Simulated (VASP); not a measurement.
Ag2O:

```xyz
6
Lattice="4.7180 0.0000 0.0000 0.0000 4.7180 0.0000 0.0000 0.0000 4.7180" Properties=species:S:1:pos:R:3 pbc="T T T"
Ag    1.1795    1.1795    1.1795
Ag    1.1795    3.5385    3.5385
Ag    3.5385    3.5385    1.1795
Ag    3.5385    1.1795    3.5385
O     0.0000    0.0000    0.0000
O     2.3590    2.3590    2.3590
```

| Quantity | Value |
| --- | --- |
| Program | VASP 6.6.1 |
| Task | relaxation of cell and atoms |
| Functional | r2SCAN |
| Potentials or basis | VASP PAW PBE potentials, release 64 (Ag, O) |
| Cutoff | 660 eV |
| k mesh | 7 × 7 × 7 |
| Occupations | fermi-dirac, width 0.1 eV |
| Spin | no spin polarisation |

At the start: pressure 2.0 GPa; volume 17.50 Å³/atom.

Where does the relaxation end?

Over 3 steps the energy falls by 2.4 meV/atom and the volume is 17.90 Å³/atom (+2.3 %); space group Pn-3m (No. 224, to 0.1 Å) before and after.

Step by step:
| step | energy change (eV) | largest force (eV/Å) | pressure (GPa) | volume (Å³) |
| --- | --- | --- | --- | --- |
| 1 | 0.0000 | 0.0000 | 1.99 | 105.02 |
| 2 | -0.0122 | 0.0000 | -0.72 | 108.35 |
| 3 | -0.0143 | 0.0000 | 0.01 | 107.39 |

Final structure:
```
Ag O
1.0
     4.75327    0.00000    0.00000
     0.00000    4.75327    0.00000
     0.00000    0.00000    4.75327
Ag O
4 2
Direct
  0.25000 0.25000 0.25000
  0.25000 0.75000 0.75000
  0.75000 0.75000 0.25000
  0.75000 0.25000 0.75000
  0.00000 0.00000 0.00000
  0.50000 0.50000 0.50000
```

Caveat: the PAW data sets were made with another functional, which shifts forces and pressure a little.

Run time: the r2SCAN cell relaxation behind this (6 atoms in its input) took 29 min of wall time on one MPI rank of virtual AMD Turin. Launch command: `mpirun -np 1 vasp_std > vasp.out`. The host was shared, so the time is rough.
